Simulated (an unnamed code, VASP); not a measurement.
Two plane-wave programs on Zr3O5

```
O Zr
1.0
     3.61747    0.00000    0.00000
    -1.80873    3.13282    0.00000
     0.00000    0.00000   25.76401
O Zr
5 3
Direct
  0.00000 0.00000 0.23311
  0.33333 0.66667 0.29264
  0.66667 0.33333 0.34724
  0.00000 0.00000 0.40503
  0.33333 0.66667 0.46602
  0.66667 0.33333 0.26374
  0.33333 0.66667 0.37587
  0.00000 0.00000 0.48771
```

Alike in both runs: functional PBE; k mesh 12 × 12 × 1; occupations gaussian, width 0.05 eV; no spin polarisation.

The unnamed code relaxed the structure, and its values are those at the end. VASP's run is a single point on that final structure, the one shown.

```csv
,VASP,unnamed code
version,VASP 6.6.1,unnamed code
potentials or method,"VASP PAW PBE potentials, release 64 (O, Zr_sv), cutoff 520 eV","scalar-relativistic, plane waves, PAW"
valence electrons in the cell,66,66
```

|  | VASP | unnamed code | unnamed code less VASP |
| --- | --- | --- | --- |
| gap on the k mesh at the Fermi level (eV) | 0.09 | 0.09 | +0.002 |
| least direct gap on the mesh (eV) | 0.40 | 0.40 | 0.000 |
| rms of the force components (eV/Å) | 0.012 | 0.000 | -0.0113 |

The unnamed code's warnings: xc potential rough in thin density.

How long it took:

- unnamed code: 29 s of wall time on 4 threads of an Intel Xeon 6975P-C (Granite Rapids), started by `dft run input.yaml --threads 4 --pin off --max-ram 12288MiB --backend cpu --events-out ev --progress --plain --runs-dir out`.

Each run was timed once on a host shared with other jobs, which can slow it. The unnamed code's time covers its whole relaxation, of 8 steps. The unnamed code was a development build. These times show the scale of the cost.
